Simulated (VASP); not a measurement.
WCl2F2:

```
W Cl F
1.0
    -2.18372    2.18372    4.96901
     2.18372   -2.18372    4.96901
     2.18372    2.18372   -4.96901
W Cl F
1 2 2
Cartesian
  0.0000 0.0000 0.0000
  0.0000 0.0000 3.5181
  0.0000 0.0000 6.4200
  0.0000 2.1837 2.4845
  2.1837 0.0000 2.4845
```

The cell was generated, and may not be a known phase.

```yaml
Program: VASP 6.6.1
Task: relaxation of cell and atoms
Functional: PBE
Potentials_or_basis: VASP PAW PBE potentials, release 64 (W_sv, Cl, F)
Cutoff: 800 eV
k_mesh: 6 × 6 × 6
Occupations: gaussian, width 0.1 eV
Spin: collinear spin
Starting_moments: "[0.04, 0.0, 0.0, -0.73, -0.73] μB"
```

At the start: pressure -6.5 GPa; volume 18.96 Å³/atom.

Task: Where does the relaxation end?

Result: Over 21 steps the energy falls by 1244.3 meV/atom and the volume is 13.71 Å³/atom (-27.7 %); space group I4/mmm (No. 139, to 0.1 Å) before and after; moment 0.00 μB per cell.

The path:
```tsv
step	energy change (eV)	largest force (eV/Å)	pressure (GPa)	volume (Å³)
1	0.0000	1.5163	-6.45	94.78
2	-0.5666	1.5672	-3.07	84.69
3	-0.8511	1.2977	4.69	74.42
4	-1.2138	0.7618	6.50	72.09
5	-2.2448	2.4920	16.41	64.88
6	-2.2830	1.2256	13.07	66.87
7	-2.6518	2.0694	10.42	67.32
8	-3.1666	4.5130	4.91	68.13
9	-3.2046	5.2505	6.03	68.23
10	-4.2878	3.7327	1.69	70.03
11	-5.8710	1.2044	-9.97	73.85
12	-5.8732	0.8660	-9.36	73.56
13	-6.0601	1.2283	-6.12	70.82
14	-6.0707	1.3028	-5.20	70.19
15	-6.1750	0.7725	-1.56	68.27
16	-6.1965	0.3299	1.36	66.95
17	-6.2057	0.2258	0.93	67.33
18	-6.2161	0.0196	0.03	68.23
19	-6.2164	0.0620	-0.14	68.39
20	-6.2210	0.0003	-0.20	68.51
21	-6.2216	0.0299	-0.23	68.57
```

Final structure:
```xyz
5
Lattice="-1.5201 1.5201 7.4185 1.5201 -1.5201 7.4185 1.5201 1.5201 -7.4185" Properties=species:S:1:pos:R:3 pbc="T T T"
W     0.0000    0.0000    0.0000
Cl    0.0000    0.0000    5.9380
Cl    0.0000    0.0000    8.8989
F     0.0000    1.5201    3.7092
F     1.5201    0.0000    3.7092
```

Caveat: the volume moved by over 15 % at a fixed basis, so the end points are rough.

Time and hardware: the PBE cell relaxation behind this (5 atoms in its input) took 43 min of wall time on 8 MPI ranks of Intel Xeon Platinum 8375C (Ice Lake). Command: `mpirun -np 8 vasp_std > vasp.out`. The host was shared, so the time is rough.
